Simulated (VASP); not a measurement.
# ZnSeS (P1) in VASP: notebook

The runs below take ZnSeS through relaxation of cell and atoms, single point, with PBE.

Everything below comes from runs of VASP 6.6.1. Logs are shortened: lines on timing, memory, paths and dates and some standing lists are left out, and cuts for length are marked.

### 1 The cell of the first run

The typed cell holds 6 atoms: a = 4.011 Å, b = 5.318 Å, c = 8.078 Å, α = 104.17°, β = 96.41°, γ = 110.36°.

### 2 Relaxation of cell and atoms, PBE

Input file INCAR:

```
SYSTEM = ZnSeS
ALGO = Normal
EDIFF = 1E-7
EDIFFG = -0.01
ENCUT = 600
GGA = PE
IBRION = 2
ISIF = 3
ISMEAR = 0
KPAR = 4
LASPH = .TRUE.
LCHARG = .FALSE.
LREAL = .FALSE.
LWAVE = .FALSE.
NELM = 100
NSW = 100
PREC = Accurate
SIGMA = 0.02
```

Input file KPOINTS:

```
k-points
0
G
  8 6 4
  0 0 0
```

Input file POSCAR:

```
ZnSeS
1.0
    4.0113162531      0.0000000000      0.0000000000
   -1.8501367743      4.9862344706      0.0000000000
   -0.9014048400     -2.4445022849      7.6466680045
Zn Se S
2 2 2
Direct
    0.5109204362      0.0242041232      0.9570036173
    0.9634419310      0.5785807380      0.4392459587
    0.0095478159      0.5112908655      0.1355814357
    0.5307420593      0.9705362131      0.6490218663
    0.0036436159      0.9069029469      0.0784107000
    0.4817041417      0.5084851132      0.5740697553
```

Potentials or basis: VASP PAW PBE potentials, release 64 (Zn, Se, S).

Started as:

```console
> cat potpaw_PBE.64/Zn/POTCAR potpaw_PBE.64/Se/POTCAR potpaw_PBE.64/S/POTCAR > POTCAR
> mpirun -np 4 vasp_std > vasp.out
```

OUTCAR:

```text
SYSTEM = ZnSeS
   EDIFF = 1E-7
   EDIFFG = -0.01
   ENCUT = 600
   GGA = PE
   IBRION = 2
   ISIF = 3
   ISMEAR = 0
   LASPH = .TRUE.
   LREAL = .FALSE.
   NELM = 100
   NSW = 100
   PREC = Accurate

 ion  position               nearest neighbor table
   1  0.511  0.024  0.957-   5 2.31   5 2.45   4 2.45   3 2.59
   2  0.963  0.579  0.439-   6 2.29   6 2.42   3 2.43   4 2.55
   3  0.010  0.511  0.136-   5 2.27   2 2.43   1 2.59
   4  0.531  0.971  0.649-   6 2.31   1 2.45   2 2.55
   5  0.004  0.907  0.078-   3 2.27   1 2.31   1 2.45
   6  0.482  0.508  0.574-   2 2.29   4 2.31   2 2.42

  LATTYP: Found a triclinic cell.
 ALAT       =    14.6329332346
 B/A-ratio  =     0.6818399520
 C/A-ratio  =     1.0745524609
 COS(alpha) =     0.0010619464
 COS(beta)  =     0.5222599801
 COS(gamma) =     0.8507340045

  Lattice vectors:

 A1 = (   1.2124475445,  12.4169712261,  -7.6466680045)
 A2 = (   0.3110427045,   9.9724689412,   0.0000000000)
 A3 = (   3.6529464543,  -0.0972299008, -15.2933360090)

Analysis of symmetry for initial positions (statically):
=====================================================================
 Subroutine PRICEL returns:
 Original cell was already a primitive cell.

 Routine SETGRP: Setting up the symmetry group for a
 triclinic supercell.

 Subroutine GETGRP returns: Found  1 space group operations
 (whereof  1 operations were pure point group operations)
 out of a pool of  2 trial point group operations.

The static configuration has the point symmetry C_1 .

Analysis of symmetry for dynamics (positions and initial velocities):
=====================================================================
 Subroutine PRICEL returns:
 Original cell was already a primitive cell.

 Routine SETGRP: Setting up the symmetry group for a
 triclinic supercell.

 Subroutine GETGRP returns: Found  1 space group operations
 (whereof  1 operations were pure point group operations)
 out of a pool of  2 trial point group operations.

The dynamic configuration has the point symmetry C_1 .

 Subroutine INISYM returns: Found  1 space group operations
 (whereof  1 operations are pure point group operations),
 and found     1 'primitive' translations

----------------------------------------------------------------------------------------

                                     Primitive cell

  volume of cell :     152.9438

  direct lattice vectors                    reciprocal lattice vectors
     4.011316253  0.000000000  0.000000000     0.249294729  0.092500533  0.058958129
    -1.850136774  4.986234471  0.000000000     0.000000000  0.200552141  0.064112914
    -0.901404840 -2.444502285  7.646668005     0.000000000  0.000000000  0.130775914

  length of vectors
     4.011316253  5.318415204  8.078344736     0.272360555  0.210550771  0.130775914

  position of ions in fractional coordinates (direct lattice)
     0.510920436  0.024204123  0.957003617
     0.963441931  0.578580738  0.439245959
     0.009547816  0.511290866  0.135581436
     0.530742059  0.970536213  0.649021866
     0.003643616  0.906902947  0.078410700
     0.481704142  0.508485113  0.574069755

  ion indices of the primitive-cell ions
   primitive index   ion index
                 1           1
                 2           2
                 3           3
                 4           4
                 5           5
                 6           6

----------------------------------------------------------------------------------------

 KPOINTS: k-points

Automatic generation of k-mesh.
 Grid dimensions read from file:
 generate k-points for:    8    6    4

 Generating k-lattice:

  Cartesian coordinates                     Fractional coordinates (reciprocal lattice)
     0.031161841  0.011562567  0.007369766     0.125000000  0.000000000  0.000000000
     0.000000000  0.033425357  0.010685486     0.000000000  0.166666667  0.000000000
     0.000000000  0.000000000  0.032693979     0.000000000  0.000000000  0.250000000

  Length of vectors
     0.034045069  0.035091795  0.032693979

  Shift w.r.t. Gamma in fractional coordinates (k-lattice)
     0.000000000  0.000000000  0.000000000

 Subroutine IBZKPT returns following result:
 ===========================================

 Found    100 irreducible k-points:

 Following reciprocal coordinates:
            Coordinates               Weight
  0.000000  0.000000  0.000000      1.000000
  0.125000 -0.000000  0.000000      2.000000
  0.250000 -0.000000  0.000000      2.000000
  0.375000 -0.000000  0.000000      2.000000
  0.500000 -0.000000  0.000000      1.000000
  0.000000  0.166667  0.000000      2.000000
[... 16 lines left out ...]
  0.125000  0.500000  0.000000      2.000000
  0.250000  0.500000  0.000000      2.000000
 [... further k-points ...]
   k-points           NKPTS =    100   k-points in BZ     NKDIM =    100   number of bands    NBANDS=     28
   number of dos      NEDOS =    301   number of ions     NIONS =      6
   total plane-waves  NPLWV =  94080
   dimension x,y,z NGX =    32 NGY =   42 NGZ =   70
   dimension x,y,z NGXF=    64 NGYF=   84 NGZF=  140
   ions per type =               2   2   2
   NGX,Y,Z   is equivalent  to a cutoff of  13.26, 13.13, 14.41 a.u.
   NGXF,Y,Z  is equivalent  to a cutoff of  26.52, 26.26, 28.81 a.u.
 SYSTEM =  ZnSeS
   PREC   = accura    normal or accurate (medium, high low for compatibility)
   ISTART =      0    job   : 0-new  1-cont  2-samecut
   ICHARG =      2    charge: 1-file 2-atom 10-const
   ISPIN  =      1    spin polarized calculation?
   LNONCOLLINEAR =      F non collinear calculations
   LSORBIT =      F    spin-orbit coupling
   LASPH  =      T    aspherical Exc in radial PAW
   ENCUT  =  600.0 eV  44.10 Ry    6.64 a.u.   8.01 10.62 16.13*2*pi/ulx,y,z
   NELM   =    100;   NELMIN=  2; NELMDL= -5     # of ELM steps
   EDIFF  = 0.1E-06   stopping-criterion for ELM
   LREAL  =      F    real-space projection
   EDIFFG = -.1E-01   stopping-criterion for IOM
   NSW    =    100    number of steps for IOM
   IBRION =      2    ionic relax: 0-MD 1-quasi-New 2-CG
   NFREE  =      1    steps in history (QN), initial steepest desc. (CG)
   ISIF   =      3    stress and relaxation
   ISYM   =      2    0-nonsym 1-usesym 2-fastsym
   POTIM  = 0.5000    time-step for ionic-motion
   TEBEG  =    0.0;   TEEND  =   0.0 temperature during run
   PSTRESS=    0.0 pullay stress
   NELECT =      48.0000    total number of electrons
   NUPDOWN=      -1.0000    fix difference up-down
   EMIN   =  10.00;   EMAX   =-10.00  energy-range for DOS
   EFERMI =   0.00;   METHOD = LEGACY
   ISMEAR =     0;   SIGMA  =   0.02  broadening in eV -4-tet -1-fermi 0-gaus
   EFERMI_NEDOS =   21; number of points for ismear=-14 and -15
   IALGO  =     38    algorithm
   IMIX   =      4    mixing-type and parameters
     AMIX     =   0.40;   BMIX     =  1.00
     AMIX_MAG =   1.60;   BMIX_MAG =  1.00
  volume/ion in A,a.u.               =      25.49       172.02
  Fermi-wavevector in a.u.,A,eV,Ry     =   1.112529  2.102375 16.840210  1.237721
  Thomas-Fermi vector in A             =   2.249104
   LORBIT       =      0    0 simple, 1 ext, 2 COOP (PROOUT), +10 PAW based schemes
   GGA     = PE    functional components
   LHFCALC =     F    Hartree Fock is set to
   AEXX    =    0.0000 exact exchange contribution
   IVDW    =     0    specifies the selected vdW correction
   LEPSILON=     F    determine dielectric tensor
   LRPA    =     F    only Hartree local field effects (RPA)
 conjugate gradient relaxation of ions
 non-spin polarized calculation
 Gauss-broadening in eV      SIGMA  =   0.02
  energy-cutoff  :      600.00
  volume of cell :      152.94
 maximum number of plane-waves:      5133
   NGX = 17   NGY = 21   NGZ = 33

--------------------------------------- Ionic step        1  -------------------------------------------

 number of electron      48.0000004 magnetization

 Free energy of the ion-electron system (eV)
  ---------------------------------------------------
  ext. energy  EPLUGINS =         0.00000000
  ---------------------------------------------------
  free energy    TOTEN  =       -19.02288907 eV

  energy without entropy =      -19.02288907  energy(sigma->0) =      -19.02288907

------------------------ aborting loop because EDIFF is reached ----------------------------------------

  FORCE on cell =-STRESS in cart. coord.  units (eV):
  Direction    XX          YY          ZZ          XY          YZ          ZX
  --------------------------------------------------------------------------------------
  -------------------------------------------------------------------------------------
  Total        0.1772488     -0.0425863      0.1692503      0.0875828     -0.0151926     -0.0216389
  in kB        1.8567863     -0.4461173      1.7729983      0.9174820     -0.1591512     -0.2266809
  external PRESSURE =       1.0612225 kB  Pullay stress =       0.0000000 kB
[... 101 lines left out ...]
  FREE ENERGIE OF THE ION-ELECTRON SYSTEM (eV)
  ---------------------------------------------------
  free  energy   TOTEN  =       -19.0242303571 eV

  energy  without entropy=      -19.0242303571  energy(sigma->0) =      -19.02423036

[... ionic steps 4 to 17 ...]

--------------------------------------- Ionic step       18  -------------------------------------------

 number of electron      48.0000003 magnetization

------------------------ aborting loop because EDIFF is reached ----------------------------------------

  FORCE on cell =-STRESS in cart. coord.  units (eV):
  Direction    XX          YY          ZZ          XY          YZ          ZX
  --------------------------------------------------------------------------------------
  -------------------------------------------------------------------------------------
  Total        0.0004845     -0.0063817      0.0061679      0.0008997     -0.0017764      0.0092103
  in kB        0.0050920     -0.0670649      0.0648176      0.0094545     -0.0186680      0.0967899
  external PRESSURE =       0.0009482 kB  Pullay stress =       0.0000000 kB
[... 65 lines left out ...]
  energy  without entropy=      -19.0275977157  energy(sigma->0) =      -19.02759772

--------------------------------------- Ionic step       20  -------------------------------------------

 number of electron      48.0000003 magnetization

 Free energy of the ion-electron system (eV)
  ---------------------------------------------------
  ext. energy  EPLUGINS =         0.00000000
  ---------------------------------------------------
  free energy    TOTEN  =       -19.02761818 eV

  energy without entropy =      -19.02761818  energy(sigma->0) =      -19.02761818

 E-fermi :   1.4576     XC(G=0):  -8.5937

 val. band max:        1.3575785917   @ k =   0.2500   0.1667   0.2500
 cond. band min:       2.1985944147   @ k =   0.5000   0.5000   0.5000
 fundamental gap:      0.8410158229
 Fermi energy:         1.4575513886

 k-point     1 :       0.0000    0.0000    0.0000
  band No.  band energies     occupation
      1     -12.9912      2.00000
      2     -12.6452      2.00000
      3      -9.5112      2.00000
      4      -9.2652      2.00000
      5      -5.3793      2.00000
      6      -5.3397      2.00000
[... 733 lines left out ...]
     27       4.7043      0.00000
     28       5.3363      0.00000

 [... further k-points ...]

------------------------ aborting loop because EDIFF is reached ----------------------------------------

  FORCE on cell =-STRESS in cart. coord.  units (eV):
  Direction    XX          YY          ZZ          XY          YZ          ZX
  --------------------------------------------------------------------------------------
  -------------------------------------------------------------------------------------
  Total        0.0053319     -0.0035465     -0.0013739      0.0006164      0.0067915      0.0168292
  in kB        0.0560350     -0.0372709     -0.0144386      0.0064784      0.0713745      0.1768639
  external PRESSURE =       0.0014418 kB  Pullay stress =       0.0000000 kB
[... 21 lines left out ...]
  FREE ENERGIE OF THE ION-ELECTRON SYSTEM (eV)
  ---------------------------------------------------
  free  energy   TOTEN  =       -19.0276181824 eV

  energy  without entropy=      -19.0276181824  energy(sigma->0) =      -19.02761818

 reached required accuracy - stopping structural energy minimisation
```

It took 30 min on 4 MPI ranks of Oxide Virtual Turin-like, shared host; peak memory 0.66 GiB.

What came out:

```yaml
Free_energy: -19.0276 eV
Relaxed_volume: 25.41 Å³/atom
Relaxed_cell: a = 4.024 Å, b = 5.256 Å, c = 8.092 Å, α = 104.01°, β = 96.61°, γ = 109.88°
Space_group_after_relaxing_to_0.1_Å: P1 (No. 1)
Energy_gained_by_relaxing: 0.8 meV/atom
Ionic_steps: 20
Pressure_after_relaxing: 0.0 GPa
Largest_force_after_relaxing: 0.006 eV/Å
Band_gap_on_the_k_mesh: 0.84 eV (least direct gap 1.05 eV)
```

Forces in eV/Å, atoms in the order of the input:
```
Zn  -0.002  0.005 -0.003
Zn  -0.002 -0.004  0.000
Se   0.003 -0.002  0.001
Se  -0.001 -0.002  0.000
S   -0.002  0.003  0.001
S    0.004  0.001  0.001
```

The path:
```
step  energy change (eV)  largest force (eV/Å)  pressure (GPa)  volume (Å³)
   1              0.0000                0.0879            0.11       152.94
   2             -0.0012                0.0385           -0.11       153.32
   3             -0.0013                0.0309           -0.20       153.49
   4             -0.0023                0.0357           -0.13       153.29
   5             -0.0028                0.0433           -0.10       153.13
   6             -0.0033                0.0622           -0.05       152.80
   7             -0.0039                0.0402            0.00       152.52
   8             -0.0040                0.0444            0.04       152.34
   9             -0.0043                0.0271            0.05       152.30
  10             -0.0044                0.0214            0.05       152.26
  11             -0.0045                0.0150           -0.02       152.47
  12             -0.0045                0.0145           -0.03       152.51
  13             -0.0046                0.0132           -0.02       152.52
  14             -0.0046                0.0150           -0.01       152.52
  15             -0.0046                0.0185           -0.01       152.52
  16             -0.0047                0.0120            0.00       152.48
  17             -0.0047                0.0139            0.01       152.46
  18             -0.0047                0.0101            0.00       152.46
  19             -0.0047                0.0118            0.00       152.46
  20             -0.0047                0.0060            0.00       152.45
```

Final structure:
```yaml
crystal:
  lattice:
    - [4.02412, 0.02781, 0.00170]
    - [-1.82159, 4.93000, 0.00004]
    - [-0.91793, -2.42823, 7.66419]
  atoms:
    - { symbol: Zn, position: [0.51020, 0.02756, 0.95644] }
    - { symbol: Zn, position: [0.96410, 0.57802, 0.44056] }
    - { symbol: Se, position: [0.01101, 0.50937, 0.13705] }
    - { symbol: Se, position: [0.52670, 0.97196, 0.64822] }
    - { symbol: S, position: [0.00421, 0.90920, 0.07670] }
    - { symbol: S, position: [0.48379, 0.50389, 0.57437] }
```

A k mesh can miss the band edges.

### 3 Single point, PBE

This run uses another cell than the first one, of 25.35 Å³/atom.

Input file INCAR:

```
SYSTEM = ZnSeS
ALGO = Normal
EDIFF = 1E-6
ENCUT = 520
GGA = PE
ISIF = 2
ISMEAR = 0
LASPH = .True.
LCHARG = .False.
LREAL = .False.
LWAVE = .False.
NBANDS = 33
NELM = 100
PREC = Accurate
SIGMA = 0.02
```

Input file KPOINTS:

```
k-points
0
Gamma
  8 6 4
  0 0 0
```

Input file POSCAR:

```
ZnSeS
1.0
    4.0216893104      0.0320557353      0.0050006817
   -1.8150745083      4.9230210021      0.0038310207
   -0.9137379712     -2.4185514925      7.6541841211
Zn Se S
2 2 2
Direct
    0.5101333079      0.0288154351      0.9564622054
    0.9650128484      0.5768557570      0.4407769964
    0.0110477012      0.5090935323      0.1371356344
    0.5256142966      0.9720564861      0.6480763563
    0.0037438135      0.9097659862      0.0762842465
    0.4844480324      0.5034128032      0.5745978942
```

Potentials or basis: VASP PAW PBE potentials, release 64 (Zn, Se, S).

Started as:

```console
> cat potpaw_PBE.64/Zn/POTCAR potpaw_PBE.64/Se/POTCAR potpaw_PBE.64/S/POTCAR > POTCAR
> mpirun -np 1 vasp_std > vasp.out
```

Run time: 7.9 min. Hardware: 1 thread of Oxide Virtual Turin-like, shared host; peak memory 0.52 GiB.

Results (log left out):

| Item | Value |
| --- | --- |
| Free energy | -19.0273 eV |
| Pressure | 0.1 GPa |
| Largest force | 0.032 eV/Å |
| Band gap on the k mesh | 0.83 eV (least direct gap 1.04 eV) |

Forces on the atoms (eV/Å):
```
Zn  -0.001  0.001  0.003
Zn  -0.009  0.002  0.004
Se   0.004  0.019 -0.026
Se   0.012  0.001 -0.022
S   -0.002 -0.023  0.022
S   -0.005  0.001  0.018
```

Stress tensor (GPa, compression positive):
```
 0.12  0.02  0.00
 0.02  0.03 -0.03
 0.00 -0.03  0.14
```

Levels at points of the mesh, in eV from the valence-band top:
| k point | band 21 | band 22 | band 23 | band 24 | band 25 | band 26 | band 27 | band 28 |
| --- | --- | --- | --- | --- | --- | --- | --- | --- |
| (0.00, 0.00, 0.00) | -1.64 | -0.68 | -0.42 | -0.21 | 2.17 | 2.81 | 3.13 | 3.75 |
| (0.50, 0.00, 0.00) | -1.22 | -1.12 | -0.53 | -0.35 | 3.18 | 3.29 | 3.79 | 3.98 |
| (0.00, 0.50, 0.00) | -1.46 | -0.89 | -0.55 | -0.09 | 1.00 | 1.41 | 3.26 | 3.68 |
| (0.50, 0.50, 0.00) | -2.05 | -1.68 | -0.83 | -0.56 | 0.85 | 1.24 | 3.60 | 4.11 |
| (0.00, 0.00, 0.50) | -1.01 | -0.71 | -0.50 | -0.35 | 2.79 | 2.88 | 3.49 | 3.80 |
| (0.50, 0.00, 0.50) | -1.88 | -0.69 | -0.49 | -0.33 | 2.61 | 3.16 | 3.21 | 3.89 |
| (0.00, 0.50, 0.50) | -1.22 | -0.73 | -0.54 | -0.37 | 1.02 | 1.51 | 3.19 | 3.70 |
| (0.50, 0.50, 0.50) | -2.31 | -1.65 | -0.87 | -0.63 | 0.83 | 1.23 | 3.57 | 3.92 |

A k mesh can miss the band edges.
